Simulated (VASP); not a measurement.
# RbLaSn3 (P-6m2) in VASP: single point with PBE

Aim: the single point of RbLaSn3 with PBE.

Program: VASP 6.6.1. These are calculated values, not measurements. Logs are shortened: lines on timing, memory, paths and dates and some standing lists are left out, and cuts for length are marked.

**1. The cell of the first run**

The structure is hexagonal, space group P-6m2 (No. 187). Conventional cell: a = 5.462 Å, b = 5.462 Å, c = 6.572 Å, α = 90.00°, β = 90.00°, γ = 120.00°. Within 4.1 Å of Rb (site symmetry -6m2) lie 3 La at 3.15 Å and 8 Sn at 3.29 to 3.58 Å. Within 4.1 Å of La (site symmetry -6m2) lie 3 Rb at 3.15 Å and 6 Sn at 3.58 Å. Sn (site symmetry 3m) has 5 Sn at 3.20 to 3.54 Å and 3 Rb at 3.58 Å and 3 La at 3.58 Å within 4.2 Å. Within 4.3 Å of Sn (site symmetry -6m2) lie 2 Rb at 3.29 Å and 6 Sn at 3.54 Å.

The cell was generated, and may not be a known phase.

**2. Single point, PBE**

The input, INCAR:

```
PREC = Accurate
ENCUT = 500
EDIFF = 1E-6
ISMEAR = 0
SIGMA = 0.2
LREAL = F
LASPH = T
NELM = 200
ALGO = Normal
ISIF = 2
LWAVE = F
LCHARG = F
GGA = PE
NBANDS = 39
GGA_COMPAT = F
LMAXMIX = 6
```

The input, KPOINTS:

```
Automatic mesh
0
Gamma
  3 3 3
```

The input, POSCAR:

```
RbLaSn3
1.0
    5.4616013945      0.0000000025      0.0000000000
   -2.7308006995      4.7298855518      0.0000000000
    0.0000000000      0.0000000000      6.5723819792
Rb La Sn
1 1 3
Direct
    0.6666666667      0.3333333333      0.5000000000
    0.3333333333      0.6666666667      0.5000000000
    0.0000000000      0.0000000000      0.7566851584
    0.0000000000      0.0000000000      0.2433148416
    0.6666666667      0.3333333333      0.0000000000
```

Potentials or basis: VASP PAW PBE potentials, release 64 (Rb_sv, La, Sn_d).

Started as:

```
$ cat potpaw_PBE.64/Rb_sv/POTCAR potpaw_PBE.64/La/POTCAR potpaw_PBE.64/Sn_d/POTCAR > POTCAR
$ mpirun -np 1 vasp_std > vasp.out
```

OUTCAR:

```text
PREC = Accurate
   ENCUT = 500
   EDIFF = 1E-6
   ISMEAR = 0
   LREAL = F
   LASPH = T
   NELM = 200
   ISIF = 2
   GGA = PE

 ion  position               nearest neighbor table
   1  0.667  0.333  0.500-   2 3.15   2 3.15   2 3.15   5 3.29   5 3.29   4 3.58   3 3.58   3 3.58
                             4 3.58   3 3.58   4 3.58
   2  0.333  0.667  0.500-   1 3.15   1 3.15   1 3.15   4 3.58   3 3.58   4 3.58   3 3.58   4 3.58
                             3 3.58
   3  0.000  0.000  0.757-   4 3.20   4 3.37   5 3.54   5 3.54   5 3.54   1 3.58   2 3.58   1 3.58
                             2 3.58   2 3.58   1 3.58
   4  0.000  0.000  0.243-   3 3.20   3 3.37   5 3.54   5 3.54   5 3.54   2 3.58   1 3.58   1 3.58
                             2 3.58   2 3.58   1 3.58
   5  0.667  0.333  0.000-   1 3.29   1 3.29   4 3.54   3 3.54   3 3.54   4 3.54   3 3.54   4 3.54

  LATTYP: Found a hexagonal cell.
 ALAT       =     5.4616013945
 C/A-ratio  =     1.2033800170

  Lattice vectors:

 A1 = (   5.4616013945,   0.0000000025,   0.0000000000)
 A2 = (  -2.7308006995,   4.7298855518,   0.0000000000)
 A3 = (   0.0000000000,   0.0000000000,   6.5723819792)

Analysis of symmetry for initial positions (statically):
=====================================================================
 Subroutine PRICEL returns:
 Original cell was already a primitive cell.

 Routine SETGRP: Setting up the symmetry group for a
 hexagonal supercell.

 Subroutine GETGRP returns: Found 12 space group operations
 (whereof 12 operations were pure point group operations)
 out of a pool of 24 trial point group operations.

The static configuration has the point symmetry D_3h.

Analysis of symmetry for dynamics (positions and initial velocities):
=====================================================================
 Subroutine PRICEL returns:
 Original cell was already a primitive cell.

 Routine SETGRP: Setting up the symmetry group for a
 hexagonal supercell.

 Subroutine GETGRP returns: Found 12 space group operations
 (whereof 12 operations were pure point group operations)
 out of a pool of 24 trial point group operations.

The dynamic configuration has the point symmetry D_3h.

 Subroutine INISYM returns: Found 12 space group operations
 (whereof 12 operations are pure point group operations),
 and found     1 'primitive' translations

----------------------------------------------------------------------------------------

                                     Primitive cell

  volume of cell :     169.7827

  direct lattice vectors                    reciprocal lattice vectors
     5.461601394  0.000000003  0.000000000     0.183096482  0.105710803  0.000000000
    -2.730800700  4.729885552  0.000000000    -0.000000000  0.211421606  0.000000000
     0.000000000  0.000000000  6.572381979     0.000000000  0.000000000  0.152151838

  length of vectors
     5.461601394  5.461601395  6.572381979     0.211421606  0.211421606  0.152151838

  position of ions in fractional coordinates (direct lattice)
     0.666666667  0.333333333  0.500000000
     0.333333333  0.666666667  0.500000000
     0.000000000  0.000000000  0.756685158
     0.000000000  0.000000000  0.243314842
     0.666666667  0.333333333  0.000000000

  ion indices of the primitive-cell ions
   primitive index   ion index
                 1           1
                 2           2
                 3           3
                 4           4
                 5           5

----------------------------------------------------------------------------------------

 KPOINTS: Automatic mesh

Automatic generation of k-mesh.
 Grid dimensions read from file:
 generate k-points for:    3    3    3

 Generating k-lattice:

  Cartesian coordinates                     Fractional coordinates (reciprocal lattice)
     0.061032161  0.035236934  0.000000000     0.333333333  0.000000000  0.000000000
    -0.000000000  0.070473869  0.000000000     0.000000000  0.333333333  0.000000000
     0.000000000  0.000000000  0.050717279     0.000000000  0.000000000  0.333333333

  Length of vectors
     0.070473869  0.070473869  0.050717279

  Shift w.r.t. Gamma in fractional coordinates (k-lattice)
     0.000000000  0.000000000  0.000000000

 Subroutine IBZKPT returns following result:
 ===========================================

 Found      6 irreducible k-points:

 Following reciprocal coordinates:
            Coordinates               Weight
  0.000000  0.000000  0.000000      1.000000
  0.333333  0.000000  0.000000      6.000000
  0.333333  0.333333  0.000000      2.000000
  0.000000  0.000000  0.333333      2.000000
  0.333333  0.000000  0.333333     12.000000
  0.333333  0.333333  0.333333      4.000000
   k-points           NKPTS =      6   k-points in BZ     NKDIM =      6   number of bands    NBANDS=     39
   number of dos      NEDOS =    301   number of ions     NIONS =      5
   total plane-waves  NPLWV =  76800
   dimension x,y,z NGX =    40 NGY =   40 NGZ =   48
   dimension x,y,z NGXF=    80 NGYF=   80 NGZF=   96
   ions per type =               1   1   3
   NGX,Y,Z   is equivalent  to a cutoff of  12.18, 12.18, 12.14 a.u.
   NGXF,Y,Z  is equivalent  to a cutoff of  24.35, 24.35, 24.28 a.u.
 SYSTEM =  unknown system
   PREC   = accura    normal or accurate (medium, high low for compatibility)
   ISTART =      0    job   : 0-new  1-cont  2-samecut
   ICHARG =      2    charge: 1-file 2-atom 10-const
   ISPIN  =      1    spin polarized calculation?
   LNONCOLLINEAR =      F non collinear calculations
   LSORBIT =      F    spin-orbit coupling
   LASPH  =      T    aspherical Exc in radial PAW
   ENCUT  =  500.0 eV  36.75 Ry    6.06 a.u.   9.96  9.96 11.98*2*pi/ulx,y,z
   NELM   =    200;   NELMIN=  2; NELMDL= -5     # of ELM steps
   EDIFF  = 0.1E-05   stopping-criterion for ELM
   LREAL  =      F    real-space projection
   EDIFFG = 0.1E-04   stopping-criterion for IOM
   NSW    =      0    number of steps for IOM
   IBRION =     -1    ionic relax: 0-MD 1-quasi-New 2-CG
   NFREE  =      0    steps in history (QN), initial steepest desc. (CG)
   ISIF   =      2    stress and relaxation
   ISYM   =      2    0-nonsym 1-usesym 2-fastsym
   POTIM  = 0.5000    time-step for ionic-motion
   TEBEG  =    0.0;   TEEND  =   0.0 temperature during run
   PSTRESS=    0.0 pullay stress
   NELECT =      62.0000    total number of electrons
   NUPDOWN=      -1.0000    fix difference up-down
   EMIN   =  10.00;   EMAX   =-10.00  energy-range for DOS
   EFERMI =   0.00;   METHOD = LEGACY
   ISMEAR =     0;   SIGMA  =   0.20  broadening in eV -4-tet -1-fermi 0-gaus
   EFERMI_NEDOS =   21; number of points for ismear=-14 and -15
   IALGO  =     38    algorithm
   IMIX   =      4    mixing-type and parameters
     AMIX     =   0.40;   BMIX     =  1.00
     AMIX_MAG =   1.60;   BMIX_MAG =  1.00
  volume/ion in A,a.u.               =      33.96       229.15
  Fermi-wavevector in a.u.,A,eV,Ry     =   1.170148  2.211260 18.629738  1.369247
  Thomas-Fermi vector in A             =   2.306611
   LORBIT       =      0    0 simple, 1 ext, 2 COOP (PROOUT), +10 PAW based schemes
   GGA     = PE    functional components
   LHFCALC =     F    Hartree Fock is set to
   AEXX    =    0.0000 exact exchange contribution
   IVDW    =     0    specifies the selected vdW correction
   LEPSILON=     F    determine dielectric tensor
   LRPA    =     F    only Hartree local field effects (RPA)
 non-spin polarized calculation
 Gauss-broadening in eV      SIGMA  =   0.20
  energy-cutoff  :      500.00
  volume of cell :      169.78
 maximum number of plane-waves:      4314
 NGX is ok and might be reduce to    40

 number of electron      62.0000001 magnetization

 Free energy of the ion-electron system (eV)
  ---------------------------------------------------
  ext. energy  EPLUGINS =         0.00000000
  ---------------------------------------------------
  free energy    TOTEN  =       -16.31715532 eV

  energy without entropy =      -16.25848304  energy(sigma->0) =      -16.28781918

 E-fermi :   5.6281     XC(G=0):  -9.1887

 val. band max:        5.6054059930   @ k =   0.0000   0.0000   0.3333
 cond. band min:       5.7163221733   @ k =   0.0000   0.0000   0.0000
 fundamental gap:      0.1109161803
 Fermi energy:         5.6281000546

 k-point     1 :       0.0000    0.0000    0.0000
  band No.  band energies     occupation
      1     -28.0632      2.00000
      2     -22.3057      2.00000
      3     -16.0490      2.00000
      4     -16.0294      2.00000
      5     -16.0294      2.00000
      6     -16.0276      2.00000
[... 31 lines left out ...]
     38       6.7276      0.00000
     39       6.7952      0.00000

 k-point     2 :       0.3333    0.0000    0.0000
  band No.  band energies     occupation
      1     -28.0587      2.00000
      2     -22.3233      2.00000
      3     -16.0489      2.00000
      4     -16.0291      2.00000
      5     -16.0289      2.00000
      6     -16.0271      2.00000
[... 31 lines left out ...]
     38       6.7989      0.00000
     39       6.8256      0.00000

 k-point     3 :       0.3333    0.3333    0.0000
  band No.  band energies     occupation
      1     -28.0565      2.00000
      2     -22.3321      2.00000
      3     -16.0488      2.00000
      4     -16.0290      2.00000
      5     -16.0286      2.00000
      6     -16.0274      2.00000
[... 31 lines left out ...]
     38       6.8118      0.00000
     39       6.8791      0.00000

 k-point     4 :       0.0000    0.0000    0.3333
  band No.  band energies     occupation
      1     -28.0632      2.00000
      2     -22.3049      2.00000
      3     -16.0526      2.00000
      4     -16.0295      2.00000
      5     -16.0295      2.00000
      6     -16.0276      2.00000
[... 31 lines left out ...]
     38       6.7485      0.00000
     39       6.8222      0.00000

 k-point     5 :       0.3333    0.0000    0.3333
  band No.  band energies     occupation
      1     -28.0587      2.00000
      2     -22.3226      2.00000
      3     -16.0525      2.00000
      4     -16.0292      2.00000
      5     -16.0290      2.00000
      6     -16.0271      2.00000
[... 31 lines left out ...]
     38       6.7613      0.00000
     39       6.8051      0.00000

 k-point     6 :       0.3333    0.3333    0.3333
  band No.  band energies     occupation
      1     -28.0565      2.00000
      2     -22.3313      2.00000
      3     -16.0525      2.00000
      4     -16.0290      2.00000
      5     -16.0288      2.00000
      6     -16.0274      2.00000
[... 31 lines left out ...]
     38       6.7802      0.00000
     39       6.7989      0.00000

------------------------ aborting loop because EDIFF is reached ----------------------------------------

  FORCE on cell =-STRESS in cart. coord.  units (eV):
  Direction    XX          YY          ZZ          XY          YZ          ZX
  --------------------------------------------------------------------------------------
  -------------------------------------------------------------------------------------
  Total       -0.0606355     -0.0606355      0.6094910      0.0000000      0.0000000      0.0000000
  in kB       -0.5721954     -0.5721954      5.7515436      0.0000000      0.0000000      0.0000000
  external PRESSURE =       1.5357176 kB  Pullay stress =       0.0000000 kB

 VOLUME and BASIS-vectors are now :
 -----------------------------------------------------------------------------
  energy-cutoff  :      500.00
  volume of cell :      169.78
      direct lattice vectors                 reciprocal lattice vectors
     5.461601394  0.000000003  0.000000000     0.183096482  0.105710803  0.000000000
    -2.730800700  4.729885552  0.000000000    -0.000000000  0.211421606  0.000000000
     0.000000000  0.000000000  6.572381979     0.000000000  0.000000000  0.152151838

 POSITION                                       TOTAL-FORCE (eV/Angst)
 -----------------------------------------------------------------------------------
      2.73080      1.57663      3.28619        -0.000000      0.000000      0.000000
     -0.00000      3.15326      3.28619        -0.000000      0.000000      0.000000
      0.00000      0.00000      4.97322         0.000000     -0.000000      0.056363
      0.00000      0.00000      1.59916         0.000000     -0.000000     -0.056363
      2.73080      1.57663      0.00000         0.000000      0.000000      0.000000
 -----------------------------------------------------------------------------------
    total drift:                                0.000000     -0.000000      0.000000

  FREE ENERGIE OF THE ION-ELECTRON SYSTEM (eV)
  ---------------------------------------------------
  free  energy   TOTEN  =       -16.3171553212 eV

  energy  without entropy=      -16.2584830446  energy(sigma->0) =      -16.28781918
```

It took 50 s on 1 thread of Intel Xeon 8481C, shared host; peak memory 0.28 GiB.

Results:

```yaml
Free_energy: -16.3172 eV
Pressure: 0.2 GPa
Largest_force: 0.056 eV/Å
Band_gap_on_the_k_mesh: zero (bands 31 and 32 overlap by 0.11 eV)
```

Forces in eV/Å, atoms in the order of the input:
```
Rb   0.000  0.000  0.000
La   0.000  0.000  0.000
Sn   0.000  0.000  0.056
Sn   0.000  0.000 -0.056
Sn   0.000  0.000  0.000
```

Levels at points of the mesh, in eV from the Fermi level:
```csv
k point,band 27,band 28,band 29,band 30,band 31,band 32,band 33,band 34,band 35,band 36
"(0.00, 0.00, 0.00)",-2.14,-1.53,-1.53,0.09,0.09,0.65,0.65,0.71,0.71,1.01
```

Caveat: the k points lie up to 0.44 Å⁻¹ apart; spin-orbit coupling is left out, which moves the levels of the heavy elements.

The gap in the log of VASP goes by the Fermi energy; the results here count the filled bands.